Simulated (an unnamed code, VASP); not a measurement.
# Two plane-wave programs on CoPdO2

File INCAR:

```
PREC = Accurate
ENCUT = 520
EDIFF = 1E-6
ISMEAR = 1
SIGMA = 0.0325
LREAL = False
LASPH = True
NELM = 150
ALGO = Normal
ISIF = 2
LWAVE = False
LCHARG = False
LNONCOLLINEAR = True
MAGMOM = 0 -0.266 0.964 0 0.797 -2.892 0 0 0 0 0 0
LORBIT = 11
LMAXMIX = 4
LDAU = True
LDAUTYPE = 2
LDAUL = -1 2 -1
LDAUU = 0 5.44 0
LDAUJ = 0 0 0
LDAUPRINT = 1
GGA = PE
NBANDS = 45
```

The input KPOINTS:

```
regular mesh
0
Gamma
  7 7 7
```

Contents of POSCAR:

```
CoPdO2
1.0
    1.4339280000      2.4836330000      0.0000000000
   -1.4339280000      2.4836330000      0.0000000000
    0.0000000000     -1.6557560000      6.0078800000
Pd Co O
1 1 2
Direct
    0.0000000000      0.0000000000      0.0000000000
    0.5000000000      0.5000000000      0.5000000000
    0.1121500000      0.1121500000      0.3364500000
    0.8878500000      0.8878500000      0.6635500000
```

Input for the unnamed code:

```yaml
crystal:
  lattice:
    - [1.433928, 2.483633, 0.0]
    - [-1.433928, 2.483633, 0.0]
    - [0.0, -1.655756, 6.00788]
  atoms:
    - { symbol: Pd, position: [0.0, 0.0, 0.0], spin: 1, spin_axis: [0.0, -0.26569, 0.96406] }
    - { symbol: Co, position: [0.5, 0.5, 0.5], spin: -3, spin_axis: [0.0, -0.26569, 0.96406] }
    - { symbol: O, position: [0.11215, 0.11215, 0.33645] }
    - { symbol: O, position: [0.88785, 0.88785, 0.66355] }
kpoints:
  mp_grid: { grid: [7, 7, 7], shift: [0, 0, 0] }
  band_path:
    path:
      - [0.0, 0.0, 0.0]
      - [0.0, 0.0, 0.5]
      - [0.32067449, -0.32067449, 0.5]
      - [0.32067451, -0.35865147, 0.17932566]
      - [0.49999992, -3.2e-07, 7.0e-08]
      - [0.0, 0.0, 0.0]
      - [0.33966299, -0.33966299, 0.0]
      - [0.3206745, -0.33966298, 0.33966283]
      - [3.2e-07, -0.49999992, 0.49999993]
      - [0.0, 0.0, 0.0]
    npoints: 7
magnetization:
  noncollinear: true
  spin_orbit: false
scf:
  occupations: { method: methfessel_paxton, width: 0.0325 }
  lower_state_search: "off"
  max_iter: 200
hamiltonian:
  pseudopotentials: { kind: paw }
  xc: pbe
  hubbard:
    projectors: all-electron-ortho-atomic
    sites: [{ species: Co, l: d, u_eff: 5.44 }]
basis:
  ecutwfc: 420
  fft_grid_basis: typed
output:
  forces: true
  stress: true
  eigenvalues: true
  bader: true
  populations: true
  elf: true
  write_potential: true
  volumetric_format: npy
  dos:
    e_range: [-12, 8]
    de: 0.05
    projected: { site_lists: { Co: [Co], O: [O], Pd: [Pd] } }
    method: { smearing: { sigma: 0.1, scheme: gaussian } }
  write_density: true
checkpoint:
  read: saved_state
```

Alike in both runs: task single point; functional PBE; k mesh 7 × 7 × 7; occupations methfessel-paxton of order 1, width 0.0325 eV; non-collinear spin; Hubbard terms Co d U = 5.44 eV.

|  | VASP | unnamed code |
| --- | --- | --- |
| version | VASP 6.6.1 | unnamed code |
| potentials or method | VASP PAW PBE potentials, release 64 (Pd, Co, O) | PAW plane waves |
| plane-wave cutoff (eV) | 520 | 420 |
| valence electrons in the cell | 31 | 47 |

|  | VASP | unnamed code | unnamed code less VASP |
| --- | --- | --- | --- |
| pressure (GPa) | 14.9 | -1.6 | -16.45 |
| traceless stress, the component that is largest in VASP (GPa) | -4.00 | -2.54 | +1.458 |
| rms of the force components (eV/Å) | 0.602 | 0.026 | -0.5761 |
| net moment per atom (μB) | 0.94 | 0.06 | -0.887 |
| size of the moment on the site where the two differ most (μB) | 3.18 | 0.04 | -3.146 |

The net moments are unlike, so the other rows may belong to different states. Site moments also hang on the region over which each program counts them. The programs project onto different local orbitals, so the same U acts differently, and such runs can settle in different states. Atom by atom the forces differ by 0.576 eV/Å (rms over components). VASP's potentials hold 31 valence electrons a cell and the unnamed code's 47, so a difference there can come from the potentials and not from the codes. The unnamed code's warnings: filled band counts differ across k points, seeded moment not kept.

The k mesh is coarse, so the values compare programs but aren't converged.

How long it took:

|  | unnamed code | VASP |
| --- | --- | --- |
| wall time | 144 s | not given |
| run on | 2 threads | 1 core |
| processor | Arm Neoverse V2 | Intel Xeon Platinum 8259CL (Skylake/Cascade Lake) |
| launch command | `dft run input.yaml --threads 2 --pin off --max-ram 5120MiB --backend cpu --events-out ev --progress --plain --runs-dir out` | `mpirun -np 1 vasp_ncl > vasp.out` |

Each run was timed once on a host shared with other jobs, which can slow it. A time includes anything else that the run computed. The unnamed code was a development build. These times show the scale of the cost.
